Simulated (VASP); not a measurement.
Wanted: the native input for a VASP 6.6.1 run.

| Item | Value |
| --- | --- |
| Task | single point |
| Functional | PBE |
| Potentials or basis | VASP PAW PBE potentials, release 64 (Zn, S) |
| Cutoff | 500 eV |
| k mesh | 8 × 6 × 8 |
| Occupations | gaussian, width 0.02 eV |
| Spin | no spin polarisation |
| Dipole correction | no |
| Further INCAR settings | ALGO = Normal; EDIFF = 1e-06; NBANDS = 26 |

The structure of ZnS lies in POSCAR:

```
ZnS
1.0
    3.8492408844      0.0000000000      0.0000000000
    0.0000000000      5.4436486850      0.0000000000
    0.0000000000      0.0000000000      3.8492408844
Zn S
2 2
Direct
    0.0000000000      0.0000000000      0.0000000000
    0.5000000000      0.5000000000      0.5000000000
    0.5000000000      0.2500000000      0.0000000000
    0.0000000000      0.7500000000      0.5000000000
```

One way to write it, as run:

INCAR

```
PREC     = Accurate       # precision mode
ENCUT    = 500            # plane-wave cutoff, eV
EDIFF    = 1E-6           # SCF threshold, eV
ISMEAR   = 0              # smearing method
SIGMA    = 0.02           # smearing width, eV
LREAL    = F              # projectors in reciprocal space
LASPH    = T              # aspherical terms in the spheres
NELM     = 120            # most SCF steps
ALGO     = Normal         # electronic algorithm
ISIF     = 2              # what is computed and relaxed
LWAVE    = F              # write WAVECAR
LCHARG   = T              # write CHGCAR
GGA      = PE             # functional
LELF     = T              # ELF
LVHAR    = T            
NBANDS   = 26             # bands
GGA_COMPAT= F
```

KPOINTS

```
Automatic mesh
0
Gamma
  8 6 8
```

Potentials or basis: VASP PAW PBE potentials, release 64 (Zn, S).

Launch:

```bash
$ cat potpaw_PBE.64/Zn/POTCAR potpaw_PBE.64/S/POTCAR > POTCAR
$ mpirun -np 1 vasp_std > vasp.out
```

Results of the run:

```yaml
Pressure: 0.1 GPa
Band_gap_on_the_k_mesh: 2.02 eV
```

Run time: 120 s on 1 thread of Intel Xeon 8481C (shared host), peak memory 0.23 GiB.
